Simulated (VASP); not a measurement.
# La (P6_3/mmc) in VASP: single point with PBEsol

Aim: the single point of La with PBEsol.

Everything below comes from runs of VASP 6.6.1. Logs are shortened: lines on timing, memory, paths and dates and some standing lists are left out, and cuts for length are marked.

## Step 1: The cell of the first run

It takes space group P6_3/mmc (No. 194, hexagonal). Conventional cell: a = 3.761 Å, b = 3.761 Å, c = 12.023 Å, α = 90.00°, β = 90.00°, γ = 120.00°. La (site symmetry -3m) has 12 La at 3.71 to 3.76 Å within 4.9 Å. La (site symmetry -6m2) has 12 La at 3.71 to 3.76 Å within 4.9 Å.

## Step 2: Single point, PBEsol, collinear spin (36.81 Å³/atom)

File INCAR:

```
ALGO = Normal
EDIFF = 1E-6
ENCUT = 520
GGA = PS
ISIF = 2
ISMEAR = -1
ISPIN = 2
LASPH = T
LCHARG = F
LMAXMIX = 6
LORBIT = 11
LREAL = F
LWAVE = F
MAGMOM = 1 1 1 1
NBANDS = 34
NELM = 150
PREC = Accurate
SIGMA = 0.05
```

File KPOINTS:

```
k-points
0
Gamma
  13 13 4
```

File POSCAR:

```
La
1.0
    3.7606044208      0.0000000000      0.0000000000
   -1.8803022104      3.2567789620      0.0000000000
    0.0000000000      0.0000000000     12.0231427506
La
4
Direct
    1.0000000000      0.0000000000      0.0000000000
    1.0000000000      1.0000000000      0.5000000000
    0.3333333333      0.6666666667      0.7500000000
    0.6666666667      0.3333333333      0.2500000000
```

Potentials or basis: VASP PAW PBE potentials, release 64 (La).

Run with:

```sh
$ cat potpaw_PBE.64/La/POTCAR > POTCAR
$ mpirun -np 1 vasp_std > vasp.out
```

OUTCAR:

```text
EDIFF = 1E-6
   ENCUT = 520
   GGA = PS
   ISIF = 2
   ISMEAR = -1
   ISPIN = 2
   LASPH = T
   LORBIT = 11
   LREAL = F
   NELM = 150
   PREC = Accurate

 ion  position               nearest neighbor table
   1  0.000  0.000  0.000-
   2  0.000  0.000  0.500-
   3  0.333  0.667  0.750-
   4  0.667  0.333  0.250-

  LATTYP: Found a hexagonal cell.
 ALAT       =     3.7606044208
 C/A-ratio  =     3.1971304092

  Lattice vectors:

 A1 = (   3.7606044208,   0.0000000000,   0.0000000000)
 A2 = (  -1.8803022104,   3.2567789620,   0.0000000000)
 A3 = (   0.0000000000,   0.0000000000,  12.0231427506)

Analysis of symmetry for initial positions (statically):
=====================================================================
 Subroutine PRICEL returns:
 Original cell was already a primitive cell.

 Routine SETGRP: Setting up the symmetry group for a
 hexagonal supercell.

 Subroutine GETGRP returns: Found 24 space group operations
 (whereof 12 operations were pure point group operations)
 out of a pool of 24 trial point group operations.

The static configuration has the point symmetry D_3d.
 The point group associated with its full space group is D_6h.

Analysis of symmetry for dynamics (positions and initial velocities):
=====================================================================
 Subroutine PRICEL returns:
 Original cell was already a primitive cell.

 Routine SETGRP: Setting up the symmetry group for a
 hexagonal supercell.

 Subroutine GETGRP returns: Found 24 space group operations
 (whereof 12 operations were pure point group operations)
 out of a pool of 24 trial point group operations.

The dynamic configuration has the point symmetry D_3d.
 The point group associated with its full space group is D_6h.

Analysis of structural, dynamic, and magnetic symmetry:
=====================================================================
 Subroutine PRICEL returns:
 Original cell was already a primitive cell.

 Routine SETGRP: Setting up the symmetry group for a
 hexagonal supercell.

 Subroutine GETGRP returns: Found 24 space group operations
 (whereof 12 operations were pure point group operations)
 out of a pool of 24 trial point group operations.

The overall configuration has the point symmetry D_3d.
 The point group associated with its full space group is D_6h.

 Subroutine INISYM returns: Found 24 space group operations
 (whereof 12 operations are pure point group operations),
 and found     1 'primitive' translations

----------------------------------------------------------------------------------------

                                     Primitive cell

  volume of cell :     147.2529

  direct lattice vectors                    reciprocal lattice vectors
     3.760604421  0.000000000  0.000000000     0.265914701  0.153525924  0.000000000
    -1.880302210  3.256778962  0.000000000     0.000000000  0.307051848  0.000000000
     0.000000000  0.000000000 12.023142751     0.000000000  0.000000000  0.083172929

  length of vectors
     3.760604421  3.760604421 12.023142751     0.307051848  0.307051848  0.083172929

  position of ions in fractional coordinates (direct lattice)
     0.000000000  0.000000000  0.000000000
     0.000000000  0.000000000  0.500000000
     0.333333333  0.666666667  0.750000000
     0.666666667  0.333333333  0.250000000

  ion indices of the primitive-cell ions
   primitive index   ion index
                 1           1
                 2           2
                 3           3
                 4           4

----------------------------------------------------------------------------------------

 KPOINTS: k-points

Automatic generation of k-mesh.
 Grid dimensions read from file:
 generate k-points for:   13   13    4

 Generating k-lattice:

  Cartesian coordinates                     Fractional coordinates (reciprocal lattice)
     0.020454977  0.011809686  0.000000000     0.076923077 -0.000000000  0.000000000
     0.000000000  0.023619373  0.000000000     0.000000000  0.076923077  0.000000000
     0.000000000  0.000000000  0.020793232     0.000000000  0.000000000  0.250000000

  Length of vectors
     0.023619373  0.023619373  0.020793232

  Shift w.r.t. Gamma in fractional coordinates (k-lattice)
     0.000000000  0.000000000  0.000000000

 Subroutine IBZKPT returns following result:
 ===========================================

 Found     63 irreducible k-points:

 Following reciprocal coordinates:
            Coordinates               Weight
  0.000000  0.000000  0.000000      1.000000
  0.076923 -0.000000  0.000000      6.000000
  0.153846 -0.000000  0.000000      6.000000
  0.230769  0.000000  0.000000      6.000000
  0.307692 -0.000000  0.000000      6.000000
  0.384615 -0.000000  0.000000      6.000000
[... 16 lines left out ...]
  0.076923 -0.000000  0.250000     12.000000
  0.153846 -0.000000  0.250000     12.000000
 [... further k-points ...]
   k-points           NKPTS =     63   k-points in BZ     NKDIM =     63   number of bands    NBANDS=     34
   number of dos      NEDOS =    301   number of ions     NIONS =      4
   total plane-waves  NPLWV =  70560
   dimension x,y,z NGX =    28 NGY =   28 NGZ =   90
   dimension x,y,z NGXF=    56 NGYF=   56 NGZF=  180
   ions per type =               4
   NGX,Y,Z   is equivalent  to a cutoff of  12.38, 12.38, 12.44 a.u.
   NGXF,Y,Z  is equivalent  to a cutoff of  24.76, 24.76, 24.89 a.u.
 SYSTEM =  unknown system
   PREC   = accura    normal or accurate (medium, high low for compatibility)
   ISTART =      0    job   : 0-new  1-cont  2-samecut
   ICHARG =      2    charge: 1-file 2-atom 10-const
   ISPIN  =      2    spin polarized calculation?
   LNONCOLLINEAR =      F non collinear calculations
   LSORBIT =      F    spin-orbit coupling
   LASPH  =      T    aspherical Exc in radial PAW
   ENCUT  =  520.0 eV  38.22 Ry    6.18 a.u.   6.99  6.99 22.36*2*pi/ulx,y,z
   NELM   =    150;   NELMIN=  2; NELMDL= -5     # of ELM steps
   EDIFF  = 0.1E-05   stopping-criterion for ELM
   LREAL  =      F    real-space projection
   EDIFFG = 0.1E-04   stopping-criterion for IOM
   NSW    =      0    number of steps for IOM
   IBRION =     -1    ionic relax: 0-MD 1-quasi-New 2-CG
   NFREE  =      0    steps in history (QN), initial steepest desc. (CG)
   ISIF   =      2    stress and relaxation
   ISYM   =      2    0-nonsym 1-usesym 2-fastsym
   POTIM  = 0.5000    time-step for ionic-motion
   TEBEG  =    0.0;   TEEND  =   0.0 temperature during run
   PSTRESS=    0.0 pullay stress
   NELECT =      44.0000    total number of electrons
   NUPDOWN=      -1.0000    fix difference up-down
   EMIN   =  10.00;   EMAX   =-10.00  energy-range for DOS
   EFERMI =   0.00;   METHOD = LEGACY
   ISMEAR =    -1;   SIGMA  =   0.05  broadening in eV -4-tet -1-fermi 0-gaus
   EFERMI_NEDOS =   21; number of points for ismear=-14 and -15
   IALGO  =     38    algorithm
   IMIX   =      4    mixing-type and parameters
     AMIX     =   0.40;   BMIX     =  1.00
     AMIX_MAG =   1.60;   BMIX_MAG =  1.00
  volume/ion in A,a.u.               =      36.81       248.43
  Fermi-wavevector in a.u.,A,eV,Ry     =   1.094471  2.068251 16.297978  1.197868
  Thomas-Fermi vector in A             =   2.230777
   LORBIT       =     11    0 simple, 1 ext, 2 COOP (PROOUT), +10 PAW based schemes
   GGA     = PS    functional components
   LHFCALC =     F    Hartree Fock is set to
   AEXX    =    0.0000 exact exchange contribution
   IVDW    =     0    specifies the selected vdW correction
   LEPSILON=     F    determine dielectric tensor
   LRPA    =     F    only Hartree local field effects (RPA)
 spin polarized calculation
  energy-cutoff  :      520.00
  volume of cell :      147.25
 maximum number of plane-waves:      4004
 NGX is ok and might be reduce to    28

 number of electron      43.9999996 magnetization       0.0005242

 Free energy of the ion-electron system (eV)
  ---------------------------------------------------
  ext. energy  EPLUGINS =         0.00000000
  ---------------------------------------------------
  free energy    TOTEN  =       -21.34132353 eV

  energy without entropy =      -21.28411302  energy(sigma->0) =      -21.31271828

 E-fermi :   7.8285     XC(G=0):  -9.7194

 val. band max:        7.8223035692   @ k =   0.1538   0.0769   0.2500
 cond. band min:       7.8558424355   @ k =   0.1538   0.1538   0.0000
 fundamental gap:      0.0335388663
 Fermi energy:         7.8285136578

 spin component 1

 k-point     1 :       0.0000    0.0000    0.0000
  band No.  band energies     occupation
      1     -25.0206      1.00000
      2     -24.9145      1.00000
      3     -24.9098      1.00000
      4     -24.7997      1.00000
      5      -9.3994      1.00000
      6      -8.7056      1.00000
[... 26 lines left out ...]
     33       9.3875      0.00000
     34       9.5632      0.00000

 k-point     2 :       0.0769   -0.0000    0.0000
  band No.  band energies     occupation
      1     -25.0109      1.00000
      2     -24.9074      1.00000
      3     -24.9027      1.00000
      4     -24.7955      1.00000
      5      -9.3737      1.00000
      6      -8.7149      1.00000
[... 26 lines left out ...]
     33       9.5288      0.00000
     34       9.5355      0.00000
[... 775 lines left out ...]
     33       9.5584      0.00000
     34       9.5858      0.00000

 k-point    24 :       0.1538   -0.0000    0.2500
  band No.  band energies     occupation
      1     -24.9761      1.00000
      2     -24.9233      1.00000
      3     -24.8469      1.00000
      4     -24.7919      1.00000
      5      -9.2593      1.00000
      6      -8.9669      1.00000
[... 26 lines left out ...]
     33       9.5337      0.00000
     34       9.5583      0.00000

 [... further k-points ...]

 spin component 2

 k-point     1 :       0.0000    0.0000    0.0000
  band No.  band energies     occupation
      1     -25.0201      1.00000
      2     -24.9140      1.00000
      3     -24.9090      1.00000
      4     -24.7991      1.00000
      5      -9.3997      1.00000
      6      -8.7059      1.00000
[... 26 lines left out ...]
     33       9.4056      0.00000
     34       9.5113      0.00000

 k-point     2 :       0.0769   -0.0000    0.0000
  band No.  band energies     occupation
      1     -25.0103      1.00000
      2     -24.9070      1.00000
      3     -24.9019      1.00000
      4     -24.7949      1.00000
      5      -9.3741      1.00000
      6      -8.7152      1.00000
[... 26 lines left out ...]
     33       9.5363      0.00000
     34       9.5782      0.00000
[... 775 lines left out ...]
     33       9.5603      0.00000
     34       9.6006      0.00000

 k-point    24 :       0.1538   -0.0000    0.2500
  band No.  band energies     occupation
      1     -24.9755      1.00000
      2     -24.9227      1.00000
      3     -24.8462      1.00000
      4     -24.7913      1.00000
      5      -9.2597      1.00000
      6      -8.9672      1.00000
[... 26 lines left out ...]
     33       9.5340      0.00000
     34       9.5754      0.00000

 [... further k-points ...]

------------------------ aborting loop because EDIFF is reached ----------------------------------------

  FORCE on cell =-STRESS in cart. coord.  units (eV):
  Direction    XX          YY          ZZ          XY          YZ          ZX
  --------------------------------------------------------------------------------------
  -------------------------------------------------------------------------------------
  Total       -1.7956497     -1.7956497     -1.6013779      0.0000000      0.0000000     -0.0000000
  in kB      -19.5374667    -19.5374667    -17.4237031      0.0000000      0.0000000     -0.0000000
  external PRESSURE =     -18.8328789 kB  Pullay stress =       0.0000000 kB

 VOLUME and BASIS-vectors are now :
 -----------------------------------------------------------------------------
  energy-cutoff  :      520.00
  volume of cell :      147.25
      direct lattice vectors                 reciprocal lattice vectors
     3.760604421  0.000000000  0.000000000     0.265914701  0.153525924  0.000000000
    -1.880302210  3.256778962  0.000000000     0.000000000  0.307051848  0.000000000
     0.000000000  0.000000000 12.023142751     0.000000000  0.000000000  0.083172929

 POSITION                                       TOTAL-FORCE (eV/Angst)
 -----------------------------------------------------------------------------------
      0.00000      0.00000      0.00000        -0.000000      0.000000      0.000000
      0.00000      0.00000      6.01157        -0.000000      0.000000      0.000000
     -0.00000      2.17119      9.01736         0.000000      0.000000      0.000000
      1.88030      1.08559      3.00579        -0.000000     -0.000000     -0.000000
 -----------------------------------------------------------------------------------
    total drift:                               -0.000000      0.000000      0.000000

  FREE ENERGIE OF THE ION-ELECTRON SYSTEM (eV)
  ---------------------------------------------------
  free  energy   TOTEN  =       -21.3413235276 eV

  energy  without entropy=      -21.2841130235  energy(sigma->0) =      -21.31271828

 total charge

# of ion       s       p       d       f       tot
--------------------------------------------------
    1        2.097   5.532   0.892   0.088   8.608
    2        2.097   5.532   0.892   0.088   8.608
    3        2.099   5.539   0.884   0.080   8.602
    4        2.099   5.539   0.884   0.080   8.602
--------------------------------------------------
tot          8.392  22.141   3.551   0.335  34.420

 magnetization (x)

# of ion       s       p       d       f       tot
--------------------------------------------------
    1        0.000  -0.000  -0.000   0.000   0.000
    2        0.000  -0.000  -0.000   0.000   0.000
    3        0.000  -0.000  -0.000   0.000   0.000
    4        0.000  -0.000  -0.000   0.000   0.000
--------------------------------------------------
tot          0.001  -0.000  -0.000   0.000   0.001
```

Wall time 27 min (1 thread of AMD EPYC (Zen 3), shared host); peak memory 0.59 GiB.

Results:

```yaml
Free_energy: -21.3413 eV
Pressure: -1.9 GPa
Band_gap_on_the_k_mesh: zero (filled and empty bands overlap)
Net_moment: 0.00 μB per cell
Valence_electrons_inside_the_program's_atomic_spheres: La 8.61, 8.60 (each value once)
```

Levels at points of the mesh, in eV from the Fermi level:
Spin up:
| k point | band 20 | band 21 | band 22 | band 23 | band 24 | band 25 |
| --- | --- | --- | --- | --- | --- | --- |
| (0.00, 0.00, 0.00) | -1.80 | 0.51 | 0.64 | 1.22 | 1.22 | 1.29 |
| (0.00, 0.00, 0.50) | -1.73 | 0.81 | 0.81 | 1.27 | 1.27 | 1.29 |
Spin down:
```csv
k point,band 18,band 19,band 20,band 21,band 22,band 23,band 24,band 25,band 26,band 27
"(0.00, 0.00, 0.00)",-1.91,-1.91,-1.80,0.51,0.64,1.22,1.22,1.29,1.29,1.30
"(0.00, 0.00, 0.50)",-2.79,-1.73,-1.73,0.81,0.81,1.27,1.27,1.29,1.29,1.29
```

Caveat: the PAW data sets were made with another functional, which shifts forces and pressure a little; spin-orbit coupling is left out, which moves the levels of the heavy elements.

The gap in the log of VASP goes by the Fermi energy; the results here count the filled bands.